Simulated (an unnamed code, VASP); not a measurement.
## CaO in VASP and in the unnamed code

Contents of INCAR:

```
  PREC = Accurate
  ENCUT = 600
  EDIFF = 1E-6
  ISMEAR = 0
  SIGMA = 0.01
  LREAL = F
  LASPH = T
  NELM = 120
  ALGO = Normal
  ISIF = 2
  LWAVE = F
  LCHARG = T
  LELF = T
  LVHAR = T
  NBANDS = 15
  GGA_COMPAT = F
```

File KPOINTS:

```
regular mesh
0
Gamma
  9 9 9
```

File POSCAR:

```
CaO
1.0
   -0.0196140081      2.3399511643      2.3399511643
    2.3399511643     -0.0196140081      2.3399511643
    2.3399511643      2.3399511643     -0.0196140081
Ca O
1 1
Direct
    0.0000000000      0.0000000000      0.0000000000
    0.5000000000      0.5000000000      0.5000000000
```

Input for the unnamed code:

```yaml
crystal:
  lattice:
    - [-0.0196140081, 2.3399511643, 2.3399511643]
    - [2.3399511643, -0.0196140081, 2.3399511643]
    - [2.3399511643, 2.3399511643, -0.0196140081]
  atoms:
    - { symbol: Ca, position: [0.0, 0.0, 0.0] }
    - { symbol: O, position: [0.5, 0.5, 0.5] }
basis:
  ecutwfc: 420
kpoints:
  mp_grid: { grid: [9, 9, 9] }
  band_path:
    path:
      - [0.0, 0.0, 0.0]
      - [0.0, 0.0, 0.0]
      - [0.0, 0.0, 0.0]
      - [0.0, 0.0, 0.0]
      - [0.0, 0.0, 0.0]
      - [0.0, 0.0, 0.0]
      - [0.0, 0.0, 0.0]
      - [0.0, 0.0, 0.0]
      - [0.0, 0.0, 0.0]
      - [0.0, 0.0, 0.0]
      - [0.0, 0.0, 0.0]
      - [0.0, 0.0, 0.0]
      - [0.0, 0.0, 0.0]
      - [0.0, 0.0, 0.0]
      - [0.0, 0.0, 0.0]
      - [0.0, 0.0, 0.0]
      - [0.0, 0.0, 0.0]
      - [0.0, 0.0, 0.0]
      - [0.0, 0.0, 0.0]
      - [0.0, 0.0, 0.0]
      - [0.0, 0.0, 0.0]
      - [0.0, 0.0, 0.0]
      - [0.0, 0.0, 0.0]
      - [0.0, 0.0, 0.0]
      - [0.0, 0.0, 0.0]
      - [0.0, 0.0, 0.0]
      - [0.3, 0.3, 0.0]
      - [0.3166666667, 0.3166666667, 0.0]
      - [0.3333333333, 0.3333333333, 0.0]
      - [0.35, 0.35, 0.0]
      - [0.3666666667, 0.3666666667, 0.0]
      - [0.3833333333, 0.3833333333, 0.0]
      - [0.4, 0.4, 0.0]
      - [0.4166666667, 0.4166666667, 0.0]
      - [0.4333333333, 0.4333333333, 0.0]
      - [0.45, 0.45, 0.0]
      - [0.4666666667, 0.4666666667, 0.0]
      - [0.4833333333, 0.4833333333, 0.0]
      - [0.5, 0.5, 0.0]
      - [0.0, 0.3, 0.3]
      - [0.0, 0.3166666667, 0.3166666667]
      - [0.0, 0.3333333333, 0.3333333333]
      - [0.0, 0.35, 0.35]
      - [0.0, 0.3666666667, 0.3666666667]
      - [0.0, 0.3833333333, 0.3833333333]
      - [0.0, 0.4, 0.4]
      - [0.0, 0.4166666667, 0.4166666667]
      - [0.0, 0.4333333333, 0.4333333333]
      - [0.0, 0.45, 0.45]
      - [0.0, 0.4666666667, 0.4666666667]
      - [0.0, 0.4833333333, 0.4833333333]
      - [0.0, 0.5, 0.5]
      - [0.5, 0.5, 0.5]
      - [0.5, 0.5, 0.5]
      - [0.5, 0.5, 0.5]
      - [0.5, 0.5, 0.5]
      - [0.5, 0.5, 0.5]
      - [0.5, 0.5, 0.5]
      - [0.5, 0.5, 0.5]
      - [0.5, 0.5, 0.5]
      - [0.5, 0.5, 0.5]
      - [0.5, 0.5, 0.5]
      - [0.5, 0.5, 0.5]
      - [0.5, 0.5, 0.5]
      - [0.5, 0.5, 0.5]
      - [0.0, 0.0, 0.5]
      - [0.0, 0.0, 0.5]
      - [0.0, 0.0, 0.5]
      - [0.0, 0.0, 0.5]
      - [0.0, 0.0, 0.5]
      - [0.0, 0.0, 0.5]
      - [0.0, 0.0, 0.5]
      - [0.0, 0.0, 0.5]
      - [0.0, 0.0, 0.5]
      - [0.0, 0.0, 0.5]
      - [0.0, 0.0, 0.5]
      - [0.0, 0.0, 0.5]
      - [0.0, 0.0, 0.5]
      - [0.5, 0.5, 0.5]
      - [0.5, 0.5, 0.5]
      - [0.5, 0.5, 0.5]
      - [0.5, 0.5, 0.5]
      - [0.5, 0.5, 0.5]
      - [0.5, 0.5, 0.5]
      - [0.5, 0.5, 0.5]
      - [0.5, 0.5, 0.5]
      - [0.5, 0.5, 0.5]
      - [0.5, 0.5, 0.5]
      - [0.5, 0.5, 0.5]
      - [0.5, 0.5, 0.5]
      - [0.5, 0.5, 0.5]
      - [0.0, 0.0, 0.5]
      - [0.0, 0.0, 0.5]
      - [0.0, 0.0, 0.5]
      - [0.0, 0.0, 0.5]
      - [0.0, 0.0, 0.5]
      - [0.0, 0.0, 0.5]
      - [0.0, 0.0, 0.5]
      - [0.0, 0.0, 0.5]
      - [0.0, 0.0, 0.5]
      - [0.0, 0.0, 0.5]
      - [0.0, 0.0, 0.5]
      - [0.0, 0.0, 0.5]
      - [0.0, 0.0, 0.5]
    npoints: 1
hamiltonian:
  xc: lda
  pseudopotentials: { kind: paw, paw: { folder: soft_1 } }
scf:
  occupations: { method: fixed }
  n_extra_bands: 5
output:
  eigenvalues: true
```

Alike in both runs: task single point; functional LDA; k mesh 9 × 9 × 9; no spin polarisation.

```csv
,VASP,unnamed code
version,VASP 6.6.1,unnamed code
potentials or method,"VASP PAW LDA potentials, release 64 (Ca_sv, O)","scalar-relativistic, plane waves, PAW"
plane-wave cutoff (eV),600,420
occupations,"gaussian, width 0.01 eV",fixed
valence electrons in the cell,16,16
```

VASP gave:

| Quantity | Value |
| --- | --- |
| gap on the k mesh at the Fermi level (eV) | 3.45 |
| least direct gap on the mesh (eV) | 3.82 |

Problem. Which values does the unnamed code return?

Solution. gap on the k mesh at the Fermi level (eV): 3.48; least direct gap on the mesh (eV): 3.84.

The unnamed code warns that its potentials were made for another functional, while VASP's fit it. LDA's correlation is that of Perdew and Zunger in VASP and of Perdew and Wang (1992) in the unnamed code.

Run times:

|  | VASP | unnamed code |
| --- | --- | --- |
| wall time | not given | 1 s |
| run on | 1 core | 4 threads |
| processor | Intel Xeon 8259CL | AMD EPYC 7R43 (Zen 3) |
| launch command | `mpirun -np 1 vasp_std > vasp.out` | `dft run input.yaml --threads 4 --pin off --max-ram 10240MiB --backend cpu --events-out ev --progress --plain --runs-dir out` |

Each run was timed once on a host shared with other jobs, which can slow it. A run may also have computed things that aren't shown. The unnamed code was a development build. These times show the scale of the cost.
